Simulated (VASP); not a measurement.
# LaTiNO2 (I2_12_12_1) in VASP: notebook

Runs on LaTiNO2. Level: LDA. Tasks: single point.

Program: VASP 6.6.1. These are calculated values, not measurements. Logs are shortened: lines on timing, memory, paths and dates and some standing lists are left out, and cuts for length are marked.

## Step 1: The cell of the first run

It takes space group I2_12_12_1 (No. 24, orthorhombic). Conventional cell: a = 5.642 Å, b = 5.660 Å, c = 7.822 Å, α = 90.00°, β = 90.00°, γ = 90.00°. La (site symmetry 2) has 8 O at 2.43 to 3.23 Å and 4 N at 2.57 to 3.04 Å and 8 Ti at 3.34 to 3.53 Å within 3.6 Å. Ti (site symmetry 2) has 2 N at 1.94 Å and 4 O at 2.01 to 2.11 Å within 2.6 Å. N (site symmetry 2) has 2 Ti at 1.94 Å and 2 La at 2.57 Å within 2.6 Å. Within 2.7 Å of O (site symmetry 2) lie 2 Ti at 2.01 Å and 1 La at 2.43 Å. O (site symmetry 2) has 2 Ti at 2.11 Å and 4 La at 2.52 to 3.09 Å and 2 N at 2.82 Å and 6 O at 2.83 to 2.93 Å within 3.1 Å.

## Step 2: Single point, LDA

INCAR reads:

```
ALGO = Normal
EDIFF = 1E-6
ENCUT = 600
GGA_COMPAT = False
ISIF = 2
ISMEAR = 0
LASPH = True
LCHARG = True
LELF = True
LMAXMIX = 6
LREAL = False
LVHAR = True
LWAVE = False
NBANDS = 51
NELM = 200
PREC = Accurate
SIGMA = 0.1
```

KPOINTS reads:

```
k-points
0
Gamma
  4 4 4
```

POSCAR reads:

```
LaTiNO2
1.0
   -2.8209060000      2.8301200000      3.9111500000
    2.8209060000     -2.8301200000      3.9111500000
    2.8209060000      2.8301200000     -3.9111500000
La Ti N O
2 2 2 4
Direct
    0.9909970000      0.7500000000      0.7409970000
    0.5090030000      0.2500000000      0.7590030000
    0.2500000000      0.5202710000      0.2702710000
    0.7500000000      0.9797290000      0.2297290000
    0.9612020000      0.7112020000      0.2500000000
    0.5387980000      0.7887980000      0.7500000000
    0.4200100000      0.7500000000      0.1700100000
    0.0799900000      0.2500000000      0.3299900000
    0.9527450000      0.2027450000      0.7500000000
    0.5472550000      0.2972550000      0.2500000000
```

Potentials or basis: VASP PAW LDA potentials, release 64 (La, Ti_sv, N, O).

Started as:

```sh
> cat potpaw_LDA.64/La/POTCAR potpaw_LDA.64/Ti_sv/POTCAR potpaw_LDA.64/N/POTCAR potpaw_LDA.64/O/POTCAR > POTCAR
> mpirun -np 1 vasp_std > vasp.out
```

OUTCAR:

```text
EDIFF = 1E-6
   ENCUT = 600
   ISIF = 2
   ISMEAR = 0
   LASPH = True
   LREAL = False
   NELM = 200
   PREC = Accurate

 ion  position               nearest neighbor table
   1  0.991  0.750  0.741-   7 2.43   9 2.52  10 2.52   6 2.57   5 2.57
   2  0.509  0.250  0.759-   8 2.43   9 2.52  10 2.52   6 2.57   5 2.57
   3  0.250  0.520  0.270-   5 1.94   6 1.94   7 2.01   8 2.01  10 2.11   9 2.11
   4  0.750  0.980  0.230-   5 1.94   6 1.94   7 2.01   8 2.01   9 2.11  10 2.11
   5  0.961  0.711  0.250-   3 1.94   4 1.94   1 2.57   2 2.57
   6  0.539  0.789  0.750-   3 1.94   4 1.94   2 2.57   1 2.57
   7  0.420  0.750  0.170-   3 2.01   4 2.01   1 2.43
   8  0.080  0.250  0.330-   3 2.01   4 2.01   2 2.43
   9  0.953  0.203  0.750-   3 2.11   4 2.11   2 2.52   1 2.52
  10  0.547  0.297  0.250-   3 2.11   4 2.11   2 2.52   1 2.52

  LATTYP: Found a body centered orthorhombic cell.
 ALAT       =     5.6418120000
 B/A-ratio  =     1.0032663265
 C/A-ratio  =     1.3864871782

  Lattice vectors:

 A1 = (  -2.8209060000,   2.8301200000,   3.9111500000)
 A2 = (   2.8209060000,  -2.8301200000,   3.9111500000)
 A3 = (   2.8209060000,   2.8301200000,  -3.9111500000)

Analysis of symmetry for initial positions (statically):
=====================================================================
 Subroutine PRICEL returns:
 Original cell was already a primitive cell.

 Routine SETGRP: Setting up the symmetry group for a
 body centered orthorhombic supercell.

 Subroutine GETGRP returns: Found  4 space group operations
 (whereof  1 operations were pure point group operations)
 out of a pool of  8 trial point group operations.

The static configuration has the point symmetry C_1 .
 The point group associated with its full space group is D_2 .

Analysis of symmetry for dynamics (positions and initial velocities):
=====================================================================
 Subroutine PRICEL returns:
 Original cell was already a primitive cell.

 Routine SETGRP: Setting up the symmetry group for a
 body centered orthorhombic supercell.

 Subroutine GETGRP returns: Found  4 space group operations
 (whereof  1 operations were pure point group operations)
 out of a pool of  8 trial point group operations.

The dynamic configuration has the point symmetry C_1 .
 The point group associated with its full space group is D_2 .

 Subroutine INISYM returns: Found  4 space group operations
 (whereof  1 operations are pure point group operations),
 and found     1 'primitive' translations

----------------------------------------------------------------------------------------

                                     Primitive cell

  volume of cell :     124.8987

  direct lattice vectors                    reciprocal lattice vectors
    -2.820906000  2.830120000  3.911150000     0.000000000  0.176670954  0.127839638
     2.820906000 -2.830120000  3.911150000     0.177248019  0.000000000  0.127839638
     2.820906000  2.830120000 -3.911150000     0.177248019  0.176670954  0.000000000

  length of vectors
     5.591438473  5.591438473  5.591438473     0.218072463  0.218540233  0.250258838

  position of ions in fractional coordinates (direct lattice)
     0.990997000  0.750000000  0.740997000
     0.509003000  0.250000000  0.759003000
     0.250000000  0.520271000  0.270271000
     0.750000000  0.979729000  0.229729000
     0.961202000  0.711202000  0.250000000
     0.538798000  0.788798000  0.750000000
     0.420010000  0.750000000  0.170010000
     0.079990000  0.250000000  0.329990000
     0.952745000  0.202745000  0.750000000
     0.547255000  0.297255000  0.250000000

  ion indices of the primitive-cell ions
   primitive index   ion index
                 1           1
                 2           2
                 3           3
                 4           4
                 5           5
                 6           6
                 7           7
                 8           8
                 9           9
                10          10

----------------------------------------------------------------------------------------

 KPOINTS: k-points

Automatic generation of k-mesh.
 Grid dimensions read from file:
 generate k-points for:    4    4    4

 Generating k-lattice:

  Cartesian coordinates                     Fractional coordinates (reciprocal lattice)
     0.000000000  0.044167738  0.031959909     0.250000000 -0.000000000  0.000000000
     0.044312005  0.000000000  0.031959909     0.000000000  0.250000000  0.000000000
     0.044312005  0.044167738  0.000000000     0.000000000 -0.000000000  0.250000000

  Length of vectors
     0.054518116  0.054635058  0.062564710

  Shift w.r.t. Gamma in fractional coordinates (k-lattice)
     0.000000000  0.000000000  0.000000000

 Subroutine IBZKPT returns following result:
 ===========================================

 Found     18 irreducible k-points:

 Following reciprocal coordinates:
            Coordinates               Weight
  0.000000  0.000000  0.000000      1.000000
  0.250000 -0.000000  0.000000      4.000000
  0.500000 -0.000000  0.000000      2.000000
 -0.000000  0.250000  0.000000      4.000000
  0.250000  0.250000  0.000000      8.000000
  0.500000  0.250000  0.000000      8.000000
[... 10 lines left out ...]
 -0.250000 -0.250000  0.250000      2.000000
  0.500000  0.500000  0.500000      1.000000
   k-points           NKPTS =     18   k-points in BZ     NKDIM =     18   number of bands    NBANDS=     51
   number of dos      NEDOS =    301   number of ions     NIONS =     10
   total plane-waves  NPLWV = 110592
   dimension x,y,z NGX =    48 NGY =   48 NGZ =   48
   dimension x,y,z NGXF=    96 NGYF=   96 NGZF=   96
   ions per type =               2   2   2   4
   NGX,Y,Z   is equivalent  to a cutoff of  14.27, 14.27, 14.27 a.u.
   NGXF,Y,Z  is equivalent  to a cutoff of  28.54, 28.54, 28.54 a.u.
 SYSTEM =  unknown system
   PREC   = accura    normal or accurate (medium, high low for compatibility)
   ISTART =      0    job   : 0-new  1-cont  2-samecut
   ICHARG =      2    charge: 1-file 2-atom 10-const
   ISPIN  =      1    spin polarized calculation?
   LNONCOLLINEAR =      F non collinear calculations
   LSORBIT =      F    spin-orbit coupling
   LASPH  =      T    aspherical Exc in radial PAW
   ENCUT  =  600.0 eV  44.10 Ry    6.64 a.u.  11.17 11.17 11.17*2*pi/ulx,y,z
   NELM   =    200;   NELMIN=  2; NELMDL= -5     # of ELM steps
   EDIFF  = 0.1E-05   stopping-criterion for ELM
   LREAL  =      F    real-space projection
   EDIFFG = 0.1E-04   stopping-criterion for IOM
   NSW    =      0    number of steps for IOM
   IBRION =     -1    ionic relax: 0-MD 1-quasi-New 2-CG
   NFREE  =      0    steps in history (QN), initial steepest desc. (CG)
   ISIF   =      2    stress and relaxation
   ISYM   =      2    0-nonsym 1-usesym 2-fastsym
   POTIM  = 0.5000    time-step for ionic-motion
   TEBEG  =    0.0;   TEEND  =   0.0 temperature during run
   PSTRESS=    0.0 pullay stress
   NELECT =      80.0000    total number of electrons
   NUPDOWN=      -1.0000    fix difference up-down
   EMIN   =  10.00;   EMAX   =-10.00  energy-range for DOS
   EFERMI =   0.00;   METHOD = LEGACY
   ISMEAR =     0;   SIGMA  =   0.10  broadening in eV -4-tet -1-fermi 0-gaus
   EFERMI_NEDOS =   21; number of points for ismear=-14 and -15
   IALGO  =     38    algorithm
   IMIX   =      4    mixing-type and parameters
     AMIX     =   0.40;   BMIX     =  1.00
     AMIX_MAG =   1.60;   BMIX_MAG =  1.00
  volume/ion in A,a.u.               =      12.49        84.29
  Fermi-wavevector in a.u.,A,eV,Ry     =   1.411190  2.666763 27.095424  1.991457
  Thomas-Fermi vector in A             =   2.533067
   LORBIT       =      0    0 simple, 1 ext, 2 COOP (PROOUT), +10 PAW based schemes
   GGA     = CA    functional components
   LHFCALC =     F    Hartree Fock is set to
   AEXX    =    0.0000 exact exchange contribution
   IVDW    =     0    specifies the selected vdW correction
   LEPSILON=     F    determine dielectric tensor
   LRPA    =     F    only Hartree local field effects (RPA)
 non-spin polarized calculation
 Gauss-broadening in eV      SIGMA  =   0.10
  energy-cutoff  :      600.00
  volume of cell :      124.90
 maximum number of plane-waves:      4191
 NGX is ok and might be reduce to    48

 number of electron      79.9999994 magnetization

 Free energy of the ion-electron system (eV)
  ---------------------------------------------------
  ext. energy  EPLUGINS =         0.00000000
  ---------------------------------------------------
  free energy    TOTEN  =       -97.73645532 eV

  energy without entropy =      -97.73645532  energy(sigma->0) =      -97.73645532

 E-fermi :   8.1109     XC(G=0): -11.9691

 val. band max:        7.5906566672   @ k =   0.5000   0.5000   0.5000
 cond. band min:       8.8317182362   @ k =   0.0000   0.0000   0.0000
 fundamental gap:      1.2410615690
 Fermi energy:         8.1108970878

 k-point     1 :       0.0000    0.0000    0.0000
  band No.  band energies     occupation
      1     -48.4584      2.00000
      2     -48.4547      2.00000
      3     -25.2467      2.00000
      4     -25.1869      2.00000
      5     -25.1189      2.00000
      6     -25.0934      2.00000
[... 43 lines left out ...]
     50      11.2915      0.00000
     51      11.4254      0.00000

 k-point     2 :       0.2500   -0.0000    0.0000
  band No.  band energies     occupation
      1     -48.4579      2.00000
      2     -48.4553      2.00000
      3     -25.2385      2.00000
      4     -25.1970      2.00000
      5     -25.1143      2.00000
      6     -25.0930      2.00000
[... 43 lines left out ...]
     50      11.3077      0.00000
     51      11.3796      0.00000

 k-point     3 :       0.5000   -0.0000    0.0000
  band No.  band energies     occupation
      1     -48.4566      2.00000
      2     -48.4566      2.00000
      3     -25.2195      2.00000
      4     -25.2178      2.00000
      5     -25.1032      2.00000
      6     -25.1030      2.00000
[... 43 lines left out ...]
     50      11.2979      0.00000
     51      11.3911      0.00000
[... 703 lines left out ...]
 k-point    17 :      -0.2500   -0.2500    0.2500
  band No.  band energies     occupation
      1     -48.4576      2.00000
      2     -48.4555      2.00000
      3     -25.2251      2.00000
      4     -25.2143      2.00000
      5     -25.1207      2.00000
      6     -25.0965      2.00000
[... 43 lines left out ...]
     50      11.3679      0.00000
     51      11.3814      0.00000

 k-point    18 :       0.5000    0.5000    0.5000
  band No.  band energies     occupation
      1     -48.4568      2.00000
      2     -48.4563      2.00000
      3     -25.2628      2.00000
      4     -25.1815      2.00000
      5     -25.1224      2.00000
      6     -25.0993      2.00000
[... 43 lines left out ...]
     50      11.4150      0.00000
     51      11.4335      0.00000

------------------------ aborting loop because EDIFF is reached ----------------------------------------

  FORCE on cell =-STRESS in cart. coord.  units (eV):
  Direction    XX          YY          ZZ          XY          YZ          ZX
  --------------------------------------------------------------------------------------
  -------------------------------------------------------------------------------------
  Total       -8.3378692     -8.7169910     -8.6009227      0.0000000      0.0000000      0.0000000
  in kB     -106.9566348   -111.8199389   -110.3310360      0.0000000      0.0000000      0.0000000
  external PRESSURE =    -109.7025366 kB  Pullay stress =       0.0000000 kB

 VOLUME and BASIS-vectors are now :
 -----------------------------------------------------------------------------
  energy-cutoff  :      600.00
  volume of cell :      124.90
      direct lattice vectors                 reciprocal lattice vectors
    -2.820906000  2.830120000  3.911150000     0.000000000  0.176670954  0.127839638
     2.820906000 -2.830120000  3.911150000     0.177248019  0.000000000  0.127839638
     2.820906000  2.830120000 -3.911150000     0.177248019  0.176670954  0.000000000

 POSITION                                       TOTAL-FORCE (eV/Angst)
 -----------------------------------------------------------------------------------
      1.41045      2.77916      3.91115         0.000000     -0.038729      0.000000
      1.41045      2.88108      0.00000         0.000000      0.038729      0.000000
      1.52482      0.00000      1.95557        -0.002542     -0.000000      0.000000
      1.29609     -0.00000      5.86673         0.002542      0.000000      0.000000
     -0.00000      1.41506      5.56324         0.000000     -0.000000      0.072313
      2.82091      1.41506      2.25906        -0.000000     -0.000000     -0.072313
      1.41045     -0.45276      3.91115         0.000000      0.113658      0.000000
      1.41045      0.45276      0.00000         0.000000     -0.113658      0.000000
      0.00000      4.24518      1.58593         0.000000     -0.000000     -0.089621
      0.00000      1.41506      2.32522        -0.000000      0.000000      0.089621
 -----------------------------------------------------------------------------------
    total drift:                               -0.000000      0.000000     -0.000000

  FREE ENERGIE OF THE ION-ELECTRON SYSTEM (eV)
  ---------------------------------------------------
  free  energy   TOTEN  =       -97.7364553207 eV

  energy  without entropy=      -97.7364553207  energy(sigma->0) =      -97.73645532
```

It took 7.4 min on 1 thread of Oxide Virtual Turin-like, shared host; peak memory 0.31 GiB.

What came out:

```yaml
Free_energy: -97.7365 eV
Pressure: -11.0 GPa
Largest_force: 0.114 eV/Å
Band_gap_on_the_k_mesh: 1.24 eV (least direct gap 1.29 eV)
```

Forces in eV/Å, atoms in the order of the input:
```
La   0.000 -0.039  0.000
La   0.000  0.039  0.000
Ti  -0.003  0.000  0.000
Ti   0.003  0.000  0.000
N    0.000  0.000  0.072
N    0.000  0.000 -0.072
O    0.000  0.114  0.000
O    0.000 -0.114  0.000
O    0.000  0.000 -0.090
O    0.000  0.000  0.090
```

Stress tensor (GPa, compression positive):
```
-10.70   0.00   0.00
  0.00 -11.18   0.00
  0.00   0.00 -11.03
```

Caveat: the cell stands under tension; spin-orbit coupling is left out, which moves the levels of the heavy elements.

## Step 3: Single point, LDA

This run uses another cell than the first one, of 11.78 Å³/atom.

INCAR reads:

```
ALGO = Normal ; EDIFF = 1E-6
ENCUT = 600 ; GGA_COMPAT = False
ISIF = 2 ; ISMEAR = 0
LASPH = True ; LCHARG = False
LMAXMIX = 6 ; LREAL = False
LWAVE = False ; NBANDS = 51
NELM = 200 ; PREC = Accurate
SIGMA = 0.1
```

KPOINTS reads:

```
k-points
0
Gamma
  6 6 6
```

POSCAR reads:

```
LaTiNO2
1.0
   -2.7644290660      2.7821071367      3.8294154828
    2.7644290660     -2.7821071367      3.8294154828
    2.7644290660      2.7821071367     -3.8294154828
La Ti N O
2 2 2 4
Direct
    0.9931728180      0.7500000000      0.7431728180
    0.5068271820      0.2500000000      0.7568271820
    0.2500000000      0.5182396183      0.2682396183
    0.7500000000      0.9817603817      0.2317603817
    0.9641437196      0.7141437196      0.2500000000
    0.5358562804      0.7858562804      0.7500000000
    0.4254216148      0.7500000000      0.1754216148
    0.0745783852      0.2500000000      0.3245783852
    0.9548211755      0.2048211755      0.7500000000
    0.5451788245      0.2951788245      0.2500000000
```

Potentials or basis: VASP PAW LDA potentials, release 64 (La, Ti_sv, N, O).

Started as:

```sh
> cat potpaw_LDA.64/La/POTCAR potpaw_LDA.64/Ti_sv/POTCAR potpaw_LDA.64/N/POTCAR potpaw_LDA.64/O/POTCAR > POTCAR
> mpirun -np 1 vasp_std > vasp.out
```

Run time: 20 min. Hardware: 1 thread of Oxide Virtual Turin-like, shared host; peak memory 0.46 GiB.

Results (log left out):

```yaml
Free_energy: -97.9842 eV
Pressure: 0.1 GPa
Largest_force: 0.057 eV/Å
Band_gap_on_the_k_mesh: 1.26 eV (least direct gap 1.32 eV)
```

Forces in eV/Å, atoms in the order of the input:
```
La   0.000  0.006  0.000
La   0.000 -0.006  0.000
Ti  -0.057  0.000  0.000
Ti   0.057  0.000  0.000
N    0.000  0.000 -0.022
N    0.000  0.000  0.022
O    0.000 -0.011  0.000
O    0.000  0.011  0.000
O    0.000  0.000 -0.021
O    0.000  0.000  0.021
```

Levels at points of the mesh, in eV from the valence-band top:
```csv
k point,band 38,band 39,band 40,band 41,band 42,band 43
"(0.00, 0.00, 0.00)",-0.45,-0.37,-0.10,1.26,1.33,1.44
"(0.50, 0.00, 0.00)",-0.89,-0.89,-0.77,2.37,2.38,2.74
"(0.00, 0.50, 0.00)",-1.42,-0.93,-0.44,2.28,2.44,2.47
"(0.50, 0.50, 0.00)",-1.27,-0.89,-0.66,1.40,2.77,3.02
"(0.50, 0.50, 0.50)",-1.12,-0.64,0.00,1.32,2.59,2.93
```

Caveat: spin-orbit coupling is left out, which moves the levels of the heavy elements. A k mesh can miss the band edges.
